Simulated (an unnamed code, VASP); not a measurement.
# TaSe2F: VASP beside the unnamed code

INCAR

```
SYSTEM = TaSe2F
PREC     = Accurate       ! precision mode
ENCUT    = 600            ! plane-wave cutoff, eV
EDIFF    = 1E-6           ! SCF threshold, eV
ISMEAR   = 0              ! smearing method
SIGMA    = 0.1            ! smearing width, eV
LREAL    = .FALSE.        ! projectors in reciprocal space
LASPH    = .TRUE.         ! aspherical terms in the spheres
NELM     = 80             ! most SCF steps
ALGO     = Normal         ! electronic algorithm
ISIF     = 3              ! what is computed and relaxed
LWAVE    = .FALSE.        ! write WAVECAR
LCHARG   = .FALSE.        ! write CHGCAR
GGA      = PE             ! functional
IBRION   = 2              ! ionic algorithm
NSW      = 90             ! ionic steps
EDIFFG   = -0.04          ! ionic threshold
```

KPOINTS

```
regular mesh
0
G
  4 4 4
  0 0 0
```

Contents of POSCAR:

```
TaSe2F
1.0
    4.4405997500      0.0000000000      0.0000000000
    0.0000000000      4.4405997500      0.0000000000
    0.0000000000      0.0000000000      4.9066330600
Ta Se F
1 2 1
Direct
    0.5000000000      0.5000000000      0.0000000000
    0.0000000000      0.5000000000      0.0000000000
    0.5000000000      0.0000000000      0.0000000000
    0.5000000000      0.5000000000      0.5000000000
```

Input for the unnamed code:

```yaml
crystal:
  lattice:
    - [4.44059975, 0.0, 0.0]
    - [0.0, 4.44059975, 0.0]
    - [0.0, 0.0, 4.90663306]
  atoms:
    - { symbol: Ta, position: [0.5, 0.5, 0.0] }
    - { symbol: Se, position: [0.0, 0.5, 0.0] }
    - { symbol: Se, position: [0.5, 0.0, 0.0] }
    - { symbol: F, position: [0.5, 0.5, 0.5] }
basis:
  ecutwfc: 420
kpoints:
  mp_grid: { grid: [4, 4, 4] }
hamiltonian:
  xc: pbe
scf:
  occupations: { method: gaussian, width: 0.1 }
  lower_state_search: "off"
output:
  forces: true
  stress: true
  eigenvalues: true
relax:
  adjacent_minimum: "off"
  f_tol: 0.04
  max_steps: 70
  cell: { stress_tol: 0.4 }
```

Alike in both runs: task relaxation of cell and atoms; functional PBE; k mesh 4 × 4 × 4; occupations gaussian, width 0.1 eV; no spin polarisation.

```csv
,VASP,unnamed code
version,VASP 6.6.1,unnamed code
potentials or method,"VASP PAW PBE potentials, release 64 (Ta_pv, Se, F)","scalar-relativistic, plane waves, PAW"
plane-wave cutoff (eV),600,420
valence electrons in the cell,30,52
```

```csv
,VASP,unnamed code,unnamed code less VASP
"gap on the k mesh at the Fermi level, each at its own relaxed structure (eV)",none,none,-
relaxed volume (Å³/atom),25.65,25.63,-0.014
relaxed length of the cell vector where the two differ most in proportion (Å),5.004,5.002,-0.0022
```

A gap of «none» marks a metal or a gap that the smearing closes. VASP's potentials hold 30 valence electrons a cell and the unnamed code's 52, so a difference there can come from the potentials and not from the codes.

Neither program's run includes spin-orbit coupling.

Run times:

- unnamed code: 34 s of wall time on 1 thread of an Arm Neoverse V2, started by `dft run input.yaml --threads 1 --pin off --max-ram 2048MiB --backend cpu --events-out ev --progress --plain --runs-dir out`.

Each time is that of a single run on a host shared with other jobs, which can slow it. The unnamed code's time covers its whole relaxation, of 10 steps. The unnamed code was a development build.
